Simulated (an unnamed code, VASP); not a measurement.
## NbH2 in VASP and in the unnamed code

Contents of INCAR:

```
ALGO = Normal ; EDIFF = 1E-7
ENCUT = 520 ; GGA = PS
ISIF = 2 ; ISMEAR = 0
LASPH = True ; LCHARG = False
LREAL = False ; LWAVE = False
NBANDS = 14 ; NELM = 100
PREC = Accurate ; SIGMA = 0.15
```

Contents of KPOINTS:

```
k-points
0
Gamma
  16 16 16
```

File POSCAR:

```
NbH2
1.0
    0.0000000000      2.2981711991      2.2981711991
    2.2981711991      0.0000000000      2.2981711991
    2.2981711991      2.2981711991      0.0000000000
Nb H
1 2
Direct
    0.0000000000      0.0000000000      0.0000000000
    0.2500000000      0.2500000000      0.2500000000
    0.7500000000      0.7500000000      0.7500000000
```

Input for the unnamed code:

```yaml
crystal:
  lattice:
    - [0.0, 2.2981711991, 2.2981711991]
    - [2.2981711991, 0.0, 2.2981711991]
    - [2.2981711991, 2.2981711991, 0.0]
  atoms:
    - { symbol: Nb, position: [0.0, 0.0, 0.0] }
    - { symbol: H, position: [0.25, 0.25, 0.25] }
    - { symbol: H, position: [0.75, 0.75, 0.75] }
basis:
  ecutwfc: 520.0
kpoints:
  mp_grid: { grid: [16, 16, 16] }
hamiltonian:
  xc: pbesol
  pseudopotentials: { kind: paw }
scf:
  occupations: { method: gaussian, width: 0.15 }
output:
  forces: true
  stress: true
  eigenvalues: true
```

Alike in both runs: task single point; functional PBEsol; k mesh 16 × 16 × 16; occupations gaussian, width 0.15 eV; no spin polarisation.

|  | VASP | unnamed code |
| --- | --- | --- |
| version | VASP 6.6.1 | unnamed code |
| potentials or method | VASP PAW PBE potentials, release 64 (Nb_sv, H) | scalar-relativistic, plane waves, PAW |
| plane-wave cutoff (eV) | 520 | 520 |
| valence electrons in the cell | 15 | 15 |

|  | VASP | unnamed code | unnamed code less VASP |
| --- | --- | --- | --- |
| gap on the k mesh at the Fermi level (eV) | none | none | - |
| pressure (GPa) | -9.3 | -8.9 | +0.36 |

VASP's potentials were made for PBE, not for PBEsol. A gap of «none» marks a metal or a gap that the smearing closes.

Time and hardware:

- unnamed code: 4.7 s of wall time on 1 thread of an Arm Neoverse N1, started by `dft run input.yaml --threads 1 --pin off --max-ram 2048MiB --backend cpu --events-out ev --progress --plain --runs-dir out`.

Each time is that of a single run on a shared host, so it is rough. A time includes anything else that the run computed. The unnamed code was a development build. These times show the scale of the cost.
